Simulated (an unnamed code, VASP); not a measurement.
**Two plane-wave programs on BaTe**

```
Ba Te
1.0
     4.27854    0.26741    0.26741
     0.26741    4.27854    0.26741
     0.26741    0.26741    4.27854
Ba Te
1 1
Direct
  0.00000 0.00000 0.00000
  0.50000 0.50000 0.50000
```

Alike in both runs: task single point; functional PBE; k mesh 8 × 8 × 8; occupations gaussian, width 0.05 eV; no spin polarisation.

|  | VASP | unnamed code |
| --- | --- | --- |
| version | VASP 6.6.1 | unnamed code |
| potentials or method | VASP PAW PBE potentials, release 64 (Ba_sv, Te) | scalar-relativistic, plane waves, PAW |
| plane-wave cutoff (eV) | 520 | 420 |
| valence electrons in the cell | 16 | 26 |

|  | VASP | unnamed code | unnamed code less VASP |
| --- | --- | --- | --- |
| gap on the k mesh at the Fermi level (eV) | 0.99 | 1.09 | +0.096 |
| least direct gap on the mesh (eV) | 0.99 | 1.09 | +0.096 |
| pressure (GPa) | 1.1 | 0.7 | -0.47 |
| traceless stress, the component that is largest in VASP (GPa) | -0.07 | -0.02 | +0.055 |

VASP's potentials hold 16 valence electrons a cell and the unnamed code's 26, so a difference there can come from the potentials and not from the codes.

Neither program's run includes spin-orbit coupling.
